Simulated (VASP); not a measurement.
# Li (Im-3m) in VASP: single point with LDA

Aim: the single point of Li with LDA.

All numbers are computed with VASP 6.6.1; they aren't measurements. Logs are shortened: lines on timing, memory, paths and dates and some standing lists are left out, and cuts for length are marked.

## Step 1: The cell of the first run

Symmetry: Im-3m, No. 229, cubic system. The conventional cell has a = 3.370 Å, b = 3.370 Å, c = 3.370 Å, α = 90.00°, β = 90.00°, γ = 90.00°. Li (site symmetry m-3m) has 14 Li at 2.92 to 3.37 Å within 3.8 Å.

## Step 2: Single point, LDA

INCAR reads:

```
ALGO = Normal
EDIFF = 1E-6
ENCUT = 750
GGA = CA
GGA_COMPAT = F
ISIF = 2
ISMEAR = 1
LASPH = T
LCHARG = F
LREAL = F
LWAVE = F
NBANDS = 8
NELM = 120
PREC = Accurate
SIGMA = 0.05
```

KPOINTS reads:

```
k-points
0
Gamma
  8 8 8
```

POSCAR reads:

```
Li
1.0
   -1.6851251922      1.6851251922      1.6851251922
    1.6851251922     -1.6851251922      1.6851251922
    1.6851251922      1.6851251922     -1.6851251922
Li
1
Direct
    0.0000000000      0.0000000000      0.0000000000
```

Potentials or basis: VASP PAW LDA potentials, release 64 (Li_sv).

Started as:

```console
cat potpaw_LDA.64/Li_sv/POTCAR > POTCAR
mpirun -np 1 vasp_std > vasp.out
```

OUTCAR:

```text
EDIFF = 1E-6
   ENCUT = 750
   GGA = CA
   ISIF = 2
   ISMEAR = 1
   LASPH = T
   LREAL = F
   NELM = 120
   PREC = Accurate

 ion  position               nearest neighbor table
   1  0.000  0.000  0.000-

  LATTYP: Found a body centered cubic cell.
 ALAT       =     3.3702503844

  Lattice vectors:

 A1 = (  -1.6851251922,   1.6851251922,   1.6851251922)
 A2 = (   1.6851251922,  -1.6851251922,   1.6851251922)
 A3 = (   1.6851251922,   1.6851251922,  -1.6851251922)

Analysis of symmetry for initial positions (statically):
=====================================================================
 Subroutine PRICEL returns:
 Original cell was already a primitive cell.

 Routine SETGRP: Setting up the symmetry group for a
 body centered cubic supercell.

 Subroutine GETGRP returns: Found 48 space group operations
 (whereof 48 operations were pure point group operations)
 out of a pool of 48 trial point group operations.

The static configuration has the point symmetry O_h .

Analysis of symmetry for dynamics (positions and initial velocities):
=====================================================================
 Subroutine PRICEL returns:
 Original cell was already a primitive cell.

 Routine SETGRP: Setting up the symmetry group for a
 body centered cubic supercell.

 Subroutine GETGRP returns: Found 48 space group operations
 (whereof 48 operations were pure point group operations)
 out of a pool of 48 trial point group operations.

The dynamic configuration has the point symmetry O_h .

 Subroutine INISYM returns: Found 48 space group operations
 (whereof 48 operations are pure point group operations),
 and found     1 'primitive' translations

----------------------------------------------------------------------------------------

                                     Primitive cell

  volume of cell :      19.1406

  direct lattice vectors                    reciprocal lattice vectors
    -1.685125192  1.685125192  1.685125192     0.000000000  0.296713860  0.296713860
     1.685125192 -1.685125192  1.685125192     0.296713860  0.000000000  0.296713860
     1.685125192  1.685125192 -1.685125192     0.296713860  0.296713860  0.000000000

  length of vectors
     2.918722450  2.918722450  2.918722450     0.419616765  0.419616765  0.419616765

  position of ions in fractional coordinates (direct lattice)
     0.000000000  0.000000000  0.000000000

  ion indices of the primitive-cell ions
[... 76 lines left out ...]
   EDIFFG = 0.1E-04   stopping-criterion for IOM
   NSW    =      0    number of steps for IOM
   IBRION =     -1    ionic relax: 0-MD 1-quasi-New 2-CG
   NFREE  =      0    steps in history (QN), initial steepest desc. (CG)
   ISIF   =      2    stress and relaxation
   ISYM   =      2    0-nonsym 1-usesym 2-fastsym
   POTIM  = 0.5000    time-step for ionic-motion
   TEBEG  =    0.0;   TEEND  =   0.0 temperature during run
   PSTRESS=    0.0 pullay stress
   NELECT =       3.0000    total number of electrons
   NUPDOWN=      -1.0000    fix difference up-down
   EMIN   =  10.00;   EMAX   =-10.00  energy-range for DOS
   EFERMI =   0.00;   METHOD = LEGACY
   ISMEAR =     1;   SIGMA  =   0.05  broadening in eV -4-tet -1-fermi 0-gaus
   EFERMI_NEDOS =   21; number of points for ismear=-14 and -15
   IALGO  =     38    algorithm
   IMIX   =      4    mixing-type and parameters
     AMIX     =   0.40;   BMIX     =  1.00
     AMIX_MAG =   1.60;   BMIX_MAG =  1.00
  volume/ion in A,a.u.               =      19.14       129.17
  Fermi-wavevector in a.u.,A,eV,Ry     =   0.882666  1.667997 10.600290  0.779099
  Thomas-Fermi vector in A             =   2.003328
   LORBIT       =      0    0 simple, 1 ext, 2 COOP (PROOUT), +10 PAW based schemes
   GGA     = CA    functional components
   LHFCALC =     F    Hartree Fock is set to
   AEXX    =    0.0000 exact exchange contribution
   IVDW    =     0    specifies the selected vdW correction
   LEPSILON=     F    determine dielectric tensor
   LRPA    =     F    only Hartree local field effects (RPA)
 non-spin polarized calculation
 Methfessel and Paxton  Order N= 1 SIGMA  =   0.05
  energy-cutoff  :      750.00
  volume of cell :       19.14
 maximum number of plane-waves:       935
 NGX is ok and might be reduce to    28

 number of electron       2.9999997 magnetization

 Free energy of the ion-electron system (eV)
  ---------------------------------------------------
  ext. energy  EPLUGINS =         0.00000000
  ---------------------------------------------------
  free energy    TOTEN  =        -2.03122359 eV

  energy without entropy =       -2.03086156  energy(sigma->0) =       -2.03110292

 E-fermi :   0.8307     XC(G=0):  -7.2897

 val. band max:        0.7466036059   @ k =   0.2500   0.2500   0.0000
 cond. band min:       0.8551669079   @ k =   0.3750   0.1250   0.0000
 fundamental gap:      0.1085633020
 Fermi energy:         0.8307333012

 k-point     1 :       0.0000    0.0000    0.0000
  band No.  band energies     occupation
      1     -44.7609      2.00000
      2      -2.8114      2.00000
      3      15.7099      0.00000
      4      15.7099      0.00000
      5      15.7099      0.00000
      6      20.8543      0.00000
      7      20.8543      0.00000
      8      20.8543      0.00000
[... 243 lines left out ...]
 k-point    24 :      -0.3750    0.3750    0.2500
  band No.  band energies     occupation
      1     -44.7281      2.00000
      2       1.1553     -0.00000
      3       6.8546      0.00000
      4       8.3639      0.00000
      5      12.0476      0.00000
      6      14.1488      0.00000
      7      18.6314      0.00000
      8      21.9038      0.00000

 [... further k-points ...]

------------------------ aborting loop because EDIFF is reached ----------------------------------------

  FORCE on cell =-STRESS in cart. coord.  units (eV):
  Direction    XX          YY          ZZ          XY          YZ          ZX
  --------------------------------------------------------------------------------------
  -------------------------------------------------------------------------------------
  Total       -0.0199350     -0.0199350     -0.0199350      0.0000000     -0.0000000      0.0000000
  in kB       -1.6686657     -1.6686657     -1.6686657      0.0000000     -0.0000000      0.0000000
  external PRESSURE =      -1.6686657 kB  Pullay stress =       0.0000000 kB

 VOLUME and BASIS-vectors are now :
 -----------------------------------------------------------------------------
  energy-cutoff  :      750.00
  volume of cell :       19.14
      direct lattice vectors                 reciprocal lattice vectors
    -1.685125192  1.685125192  1.685125192     0.000000000  0.296713860  0.296713860
     1.685125192 -1.685125192  1.685125192     0.296713860  0.000000000  0.296713860
     1.685125192  1.685125192 -1.685125192     0.296713860  0.296713860  0.000000000

 POSITION                                       TOTAL-FORCE (eV/Angst)
 -----------------------------------------------------------------------------------
      0.00000      0.00000      0.00000         0.000000      0.000000     -0.000000
 -----------------------------------------------------------------------------------
    total drift:                               -0.000000     -0.000000     -0.000000

  FREE ENERGIE OF THE ION-ELECTRON SYSTEM (eV)
  ---------------------------------------------------
  free  energy   TOTEN  =        -2.0312235945 eV

  energy  without entropy=       -2.0308615577  energy(sigma->0) =       -2.03110292
```

Run time: 4.7 s. Hardware: 1 thread of Intel Xeon (Emerald Rapids), shared host; peak memory 0.13 GiB.

Results:

```
Free energy            : -2.0312 eV
Pressure               : -0.2 GPa
Band gap on the k mesh : zero (an odd number of electrons rules out a gap without spin polarisation)
```

Levels at points of the mesh, in eV from the Fermi level:
| k point | band 1 | band 2 | band 3 | band 4 |
| --- | --- | --- | --- | --- |
| (0.00, 0.00, 0.00) | -45.59 | -3.64 | 14.88 | 14.88 |
| (0.50, 0.00, 0.00) | -45.56 | 0.15 | 3.42 | 10.54 |
| (0.50, 0.50, 0.50) | -45.55 | 5.57 | 5.57 | 5.57 |

The gap in the log of VASP goes by the Fermi energy; the results here count the filled bands.